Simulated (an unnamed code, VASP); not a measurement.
## One calculation of NaAgPtC6N6, two programs

```
Na Ag Pt C N
1.0
     0.00000    5.19950    5.19950
     5.19950    0.00000    5.19950
     5.19950    5.19950    0.00000
Na Ag Pt C N
1 1 1 6 6
Direct
  0.75000 0.75000 0.75000
  0.00000 0.00000 0.00000
  0.50000 0.50000 0.50000
  0.80556 0.19444 0.19444
  0.19444 0.19444 0.80556
  0.80556 0.19444 0.80556
  0.19444 0.80556 0.80556
  0.80556 0.80556 0.19444
  0.19444 0.80556 0.19444
  0.69305 0.30695 0.30695
  0.30695 0.30695 0.69305
  0.69305 0.30695 0.69305
  0.30695 0.69305 0.69305
  0.69305 0.69305 0.30695
  0.30695 0.69305 0.30695
```

Alike in both runs: task single point; functional PBE; k mesh 4 × 4 × 4; occupations gaussian, width 0.1 eV; no spin polarisation.

|  | VASP | unnamed code |
| --- | --- | --- |
| version | VASP 6.6.1 | unnamed code |
| potentials or method | VASP PAW PBE potentials, release 64 (Na_sv, Ag_sv_GW, Pt_sv_GW, C, N) | scalar-relativistic, plane waves, PAW |
| plane-wave cutoff (eV) | 1130 | 420 |
| valence electrons in the cell | 100 | 100 |

|  | VASP | unnamed code | unnamed code less VASP |
| --- | --- | --- | --- |
| gap on the k mesh at the Fermi level (eV) | 0.35 | 0.35 | +0.004 |
| least direct gap on the mesh (eV) | 0.39 | 0.39 | +0.001 |
| pressure (GPa) | 13.7 | 13.4 | -0.34 |
| rms of the force components (eV/Å) | 0.938 | 1.075 | +0.1368 |

Atom by atom the forces differ by 0.186 eV/Å (rms over components).

Spin-orbit coupling is off throughout. Noted on VASP's run: the standard files for N, O and F lose accuracy on very short bonds.

Time and hardware:

|  | VASP | unnamed code |
| --- | --- | --- |
| wall time | not given | 12 s |
| run on | 1 core | 1 thread |
| processor | Intel Xeon Platinum 8375C (Ice Lake) | Arm Neoverse V2 |
| launch command | `mpirun -np 1 vasp_std > vasp.out` | `dft run input.yaml --threads 1 --pin off --max-ram 2560MiB --backend cpu --events-out ev --progress --plain --runs-dir out` |

Each run was timed once on a host shared with other jobs, which can slow it. A run may also have computed things that aren't shown. The unnamed code was a development build. These times show the scale of the cost.
